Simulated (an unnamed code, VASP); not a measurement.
**CsCl in VASP and in the unnamed code**

```
Cs Cl
1.0
     0.00000    0.00000    8.24600
     8.24600    0.00000    0.00000
     0.00000    8.24600    0.00000
Cs Cl
8 8
Direct
  0.00000 0.00000 0.00000
  0.50000 0.00000 0.00000
  0.00000 0.00000 0.50000
  0.50000 0.00000 0.50000
  0.00000 0.50000 0.00000
  0.50000 0.50000 0.00000
  0.00000 0.50000 0.50000
  0.50000 0.50000 0.50000
  0.25000 0.25000 0.25000
  0.75000 0.25000 0.25000
  0.25000 0.25000 0.75000
  0.75000 0.25000 0.75000
  0.25000 0.75000 0.25000
  0.75000 0.75000 0.25000
  0.25000 0.75000 0.75000
  0.75000 0.75000 0.75000
```

Alike in both runs: task single point; functional PBE; k mesh 1 × 1 × 1; occupations gaussian, width 0.1 eV; no spin polarisation.

```csv
,VASP,unnamed code
version,VASP 6.6.1,unnamed code
potentials or method,"VASP PAW PBE potentials, release 64 (Cs_sv, Cl)","scalar-relativistic, plane waves, PAW"
plane-wave cutoff (eV),500,420
valence electrons in the cell,128,128
```

```csv
,VASP,unnamed code,unnamed code less VASP
gap on the k mesh at the Fermi level (eV),5.23,5.24,+0.012
least direct gap on the mesh (eV),5.23,5.24,+0.012
pressure (GPa),1.9,1.9,-0.04
```

The k mesh is coarse, so the values compare programs but aren't converged. Neither program's run includes spin-orbit coupling.

Time and hardware:

|  | VASP | unnamed code |
| --- | --- | --- |
| wall time | not given | 1.4 s |
| run on | 1 core | 4 threads |
| processor | Intel Xeon 6975P-C (Granite Rapids) | not recorded |
| launch command | `mpirun -np 1 vasp_gam > vasp.out` | `dft run input.yaml --threads 4 --pin off --max-ram 5120MiB --backend cpu --events-out ev --progress --plain --runs-dir out` |

Each time is that of a single run on a host shared with other jobs, which can slow it. A run may also have computed things that aren't shown. The unnamed code was a development build.
